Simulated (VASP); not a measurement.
Wanted: the native input for a VASP 6.6.1 run.

```
Task                   : relaxation of cell and atoms
Functional             : PBE
Potentials or basis    : VASP PAW PBE potentials, release 64 (Hf_pv, C)
Cutoff                 : 600 eV
k mesh                 : 14 × 14 × 13
Occupations            : fermi-dirac, width 0.08 eV
Spin                   : no spin polarisation
Dipole correction      : no
Further INCAR settings : ALGO = Normal; EDIFF = 1e-06; IBRION = 2; EDIFFG = -0.005; NSW = 60; ISIF = 3
```

The structure of HfC (WC type) lies in POSCAR:

```
HfC
1.0
    3.0324939181      0.0000000000      0.0000000000
   -1.5162469591      2.6262167699      0.0000000000
    0.0000000000      0.0000000000      2.9718440398
Hf C
1 1
Direct
    0.0000000000      0.0000000000      0.0000000000
    0.3333333333      0.6666666667      0.5000000000
```

These files were run (other wordings do the same):

INCAR

```
  ALGO = Normal
  EDIFF = 1E-6
  EDIFFG = -0.005
  ENCUT = 600
  GGA = PE
  IBRION = 2
  ISIF = 3
  ISMEAR = -1
  LASPH = T
  LCHARG = F
  LREAL = F
  LWAVE = F
  NELM = 80
  NSW = 60
  PREC = Accurate
  SIGMA = 0.08
```

KPOINTS

```
k-points
0
Gamma
  14 14 13
```

Potentials or basis: VASP PAW PBE potentials, release 64 (Hf_pv, C).

Run with:

```console
$ cat potpaw_PBE.64/Hf_pv/POTCAR potpaw_PBE.64/C/POTCAR > POTCAR
$ mpirun -np 1 vasp_std > vasp.out
```

It gave:

| Quantity | Value |
| --- | --- |
| Relaxed volume | 13.16 Å³/atom |
| Relaxed cell | a = 3.232 Å, b = 3.232 Å, c = 2.908 Å, α = 90.00°, β = 90.00°, γ = 120.00° |
| Space group after relaxing (to 0.1 Å) | P-6m2 (No. 187) |
| Energy gained by relaxing | 161.4 meV/atom |
| Ionic steps | 9 |
| Pressure after relaxing | 0.0 GPa |
| Band gap on the k mesh | zero (bands 7 and 8 overlap by 0.14 eV) |

Caveat: spin-orbit coupling is left out, which moves the levels of the heavy elements.

It took 97 s on 1 thread of Intel(R) Xeon(R) Platinum 8488C (Sapphire Rapids), on a shared host, peak memory 0.2 GiB.
